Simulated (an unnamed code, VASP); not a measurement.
One calculation of Ge, two programs

The input INCAR:

```
ALGO = Normal
EDIFF = 1E-7
ENCUT = 520
GGA = PE
ISIF = 2
ISMEAR = 0
LASPH = True
LCHARG = True
LELF = True
LREAL = False
LVHAR = True
LWAVE = False
NBANDS = 73
NELM = 60
PREC = Accurate
SIGMA = 0.1
```

The input KPOINTS:

```
k-points
0
Gamma
  3 3 3
```

File POSCAR:

```
Ge
1.0
    3.9928576000      2.3052774100      3.1706968800
   -3.9928576000      2.3052774100      3.1706968800
    0.0000000000     -4.6105548200      3.1706968800
Ge
9
Direct
    0.7512614100      0.8200319800      0.3882386700
    0.3882386700      0.7512614100      0.8200319800
    0.8200319800      0.3882386700      0.7512614100
    0.6117613300      0.1799680200      0.2487385900
    0.1799680200      0.2487385900      0.6117613300
    0.2487385900      0.6117613300      0.1799680200
    0.1460539600      0.8539460400      0.5000000000
    0.5000000000      0.1460539600      0.8539460400
    0.8539460400      0.5000000000      0.1460539600
```

Input for the unnamed code:

```yaml
crystal:
  lattice:
    - [3.9928576, 2.30527741, 3.17069688]
    - [-3.9928576, 2.30527741, 3.17069688]
    - [0.0, -4.61055482, 3.17069688]
  atoms:
    - { symbol: Ge, position: [0.75126141, 0.82003198, 0.38823867] }
    - { symbol: Ge, position: [0.38823867, 0.75126141, 0.82003198] }
    - { symbol: Ge, position: [0.82003198, 0.38823867, 0.75126141] }
    - { symbol: Ge, position: [0.61176133, 0.17996802, 0.24873859] }
    - { symbol: Ge, position: [0.17996802, 0.24873859, 0.61176133] }
    - { symbol: Ge, position: [0.24873859, 0.61176133, 0.17996802] }
    - { symbol: Ge, position: [0.14605396, 0.85394604, 0.5] }
    - { symbol: Ge, position: [0.5, 0.14605396, 0.85394604] }
    - { symbol: Ge, position: [0.85394604, 0.5, 0.14605396] }
basis:
  ecutwfc: 420
kpoints:
  mp_grid: { grid: [3, 3, 3] }
hamiltonian:
  xc: pbe
scf:
  occupations: { method: gaussian, width: 0.1 }
  lower_state_search: "off"
output:
  forces: true
  stress: true
  eigenvalues: true
```

Alike in both runs: task single point; functional PBE; k mesh 3 × 3 × 3; occupations gaussian, width 0.1 eV; no spin polarisation.

```csv
,VASP,unnamed code
version,VASP 6.6.1,unnamed code
potentials or method,"VASP PAW PBE potentials, release 64 (Ge_d)","scalar-relativistic, plane waves, PAW"
plane-wave cutoff (eV),520,420
valence electrons in the cell,126,126
```

VASP gave:

* gap on the k mesh at the Fermi level (eV): none
* pressure (GPa): 22.7
* traceless stress, the component that is largest in VASP (GPa): 9.93
* rms of the force components (eV/Å): 1.058

Which values does the unnamed code return?

gap on the k mesh at the Fermi level (eV): none; pressure (GPa): 22.8; traceless stress, the component that is largest in VASP (GPa): 9.91; rms of the force components (eV/Å): 1.061.

Atom by atom the forces differ by 0.004 eV/Å (rms over components). A gap of «none» marks a metal or a gap that the smearing closes. The functional is the same, so the differences come from potentials, cutoffs and numerics.

The k mesh is coarse, so the values compare programs but aren't converged.

Run times:

- unnamed code: 9.2 s of wall time on 1 thread of an Arm Neoverse V1, started by `dft run input.yaml --threads 1 --pin off --max-ram 2560MiB --backend cpu --events-out ev --progress --plain --runs-dir out`.

Each time is that of a single run on a host shared with other jobs, which can slow it. A run may also have computed things that aren't shown. The unnamed code was a development build. These times show the scale of the cost.
